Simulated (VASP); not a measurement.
Wanted: the native input for a VASP 6.6.1 run.

```yaml
Task: single point
Functional: PBE
Potentials_or_basis: VASP PAW PBE potentials, release 64 (La, H)
Cutoff: 520 eV
k_mesh: 6 × 4 × 4
Occupations: gaussian, width 0.2 eV
Spin: no spin polarisation
Dipole_correction: no
Further_INCAR_settings: ALGO = Normal; EDIFF = 1e-06; NBANDS = 34
```

The structure of LaH lies in POSCAR:

```
LaH
1.0
   -4.0450604703      0.0000000000      0.0000000000
    0.0000000000      0.0000000000     -6.2447274396
    0.0000000001     -7.0062502542      0.0000000000
La H
4 4
Direct
    0.5000000000      0.2662355040      0.8333333333
    0.0000000000      0.2662355040      0.3333333333
    0.0000000000      0.7337644960      0.6666666667
    0.5000000000      0.7337644960      0.1666666667
    0.5000000000      0.6604447693      0.8333333333
    0.0000000000      0.6604447693      0.3333333333
    0.0000000000      0.3395552307      0.6666666667
    0.5000000000      0.3395552307      0.1666666667
```

The input as run:

INCAR

```
SYSTEM = LaH
ALGO = Normal ; EDIFF = 1E-6
ENCUT = 520 ; GGA = PE
ISIF = 2 ; ISMEAR = 0
LASPH = .TRUE. ; LCHARG = .FALSE.
LREAL = .FALSE. ; LWAVE = .FALSE.
NBANDS = 34 ; NELM = 80
PREC = Accurate ; SIGMA = 0.2
```

KPOINTS

```
k-points
0
G
  6 4 4
  0 0 0
```

Potentials or basis: VASP PAW PBE potentials, release 64 (La, H).

The run is started by

```bash
$ cat potpaw_PBE.64/La/POTCAR potpaw_PBE.64/H/POTCAR > POTCAR
$ mpirun -np 1 vasp_std > vasp.out
```

It gave:

```
Pressure               : -0.1 GPa
Band gap on the k mesh : zero (bands 24 and 25 overlap by 1.15 eV)
```

Caveat: spin-orbit coupling is left out, which moves the levels of the heavy elements.

It took 4.5 min on 1 thread of Intel(R) Xeon(R) Platinum 8559C (Emerald Rapids) (shared host), peak memory 0.39 GiB.
